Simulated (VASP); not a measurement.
Write the native input for VASP 6.6.1 that does the following.

* Task: single point
* Functional: PBEsol
* Dispersion: D4
* Potentials or basis: VASP PAW PBE potentials, release 64 (Tl_d, Br)
* Cutoff: 500 eV
* k mesh: 7 × 7 × 7
* Occupations: fermi-dirac, width 0.05 eV
* Spin: no spin polarisation
* Dipole correction: no
* Further INCAR settings: ALGO = Normal; EDIFF = 1e-06; NBANDS = 17

The structure of TlBr lies in POSCAR:

```
TlBr
1.0
    3.9775677115      0.0000000000      0.0000000000
    0.0000000000      3.9775677115      0.0000000000
    0.0000000000      0.0000000000      3.9775677115
Tl Br
1 1
Direct
    0.0000000000      0.0000000000      0.0000000000
    0.5000000000      0.5000000000      0.5000000000
```

One way to write it, as run:

INCAR

```
SYSTEM = TlBr
PREC = Accurate
ENCUT = 500
EDIFF = 1E-6
ISMEAR = -1
SIGMA = 0.05
LREAL = .FALSE.
LASPH = .TRUE.
NELM = 120
ALGO = Normal
ISIF = 2
LWAVE = .FALSE.
LCHARG = .FALSE.
GGA = PS
IVDW = 13
NBANDS = 17
GGA_COMPAT = .FALSE.
```

KPOINTS

```
regular mesh
0
G
  7 7 7
  0 0 0
```

Potentials or basis: VASP PAW PBE potentials, release 64 (Tl_d, Br).

Command:

```bash
$ cat potpaw_PBE.64/Tl_d/POTCAR potpaw_PBE.64/Br/POTCAR > POTCAR
$ mpirun -np 1 vasp_std > vasp.out
```

It gave:

- Pressure: 0.0 GPa
- Band gap on the k mesh: 2.19 eV
- Dispersion energy per atom: -0.192 eV

Caveat: the PAW data sets were made with another functional, which shifts forces and pressure a little; spin-orbit coupling is left out, which moves the levels of the heavy elements; an odd mesh through Γ misses points on the zone boundary, where band edges can lie.

It took 16 s on 1 thread of Intel(R) Xeon(R) Platinum 8259CL CPU @ 2.50GHz (Skylake/Cascade Lake), with other jobs on the host, peak memory 0.17 GiB.
